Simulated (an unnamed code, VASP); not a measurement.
Cd4SeS3 in VASP and in the unnamed code

```
Cd Se S
1.0
     5.93145    0.00000    0.00000
     0.00000    5.93145    0.00000
     0.00000    0.00000    5.93145
Cd Se S
4 1 3
Direct
  0.24379 0.75621 0.24379
  0.24379 0.24379 0.75621
  0.75621 0.75621 0.75621
  0.75621 0.24379 0.24379
  0.50000 0.50000 0.50000
  0.50000 0.00000 0.00000
  0.00000 0.00000 0.50000
  0.00000 0.50000 0.00000
```

Alike in both runs: functional PBE; k mesh 6 × 6 × 6; occupations gaussian, width 0.02 eV; no spin polarisation.

The unnamed code relaxed the structure, and its values are those at the end. VASP's run is a single point on that final structure, the one shown.

|  | VASP | unnamed code |
| --- | --- | --- |
| version | VASP 6.6.1 | unnamed code |
| potentials or method | VASP PAW PBE potentials, release 64 (Cd, Se, S) | scalar-relativistic, plane waves, PAW |
| plane-wave cutoff (eV) | 520 | 420 |
| valence electrons in the cell | 72 | 114 |

The unnamed code gave:

```
gap on the k mesh at the Fermi level (eV) : 0.94
least direct gap on the mesh (eV)         : 0.94
pressure (GPa)                            : 1.7
rms of the force components (eV/Å)        : 0.006
```

Estimate VASP's values.

gap on the k mesh at the Fermi level (eV): 0.94; least direct gap on the mesh (eV): 0.94; pressure (GPa): 2.0; rms of the force components (eV/Å): 0.005.

VASP's potentials hold 72 valence electrons a cell and the unnamed code's 114, so a difference there can come from the potentials and not from the codes. The unnamed code's warnings: stress scf threshold loose.

How long it took:

- unnamed code: 16 s of wall time on 4 threads of an Arm Neoverse V1, started by `dft run input.yaml --threads 4 --pin off --max-ram 8192MiB --backend cpu --events-out ev --progress --plain --runs-dir out`.

Each time is that of a single run on a shared host, so it is rough. The unnamed code's time covers its whole relaxation, of 2 steps. The unnamed code was a development build. These times show the scale of the cost.
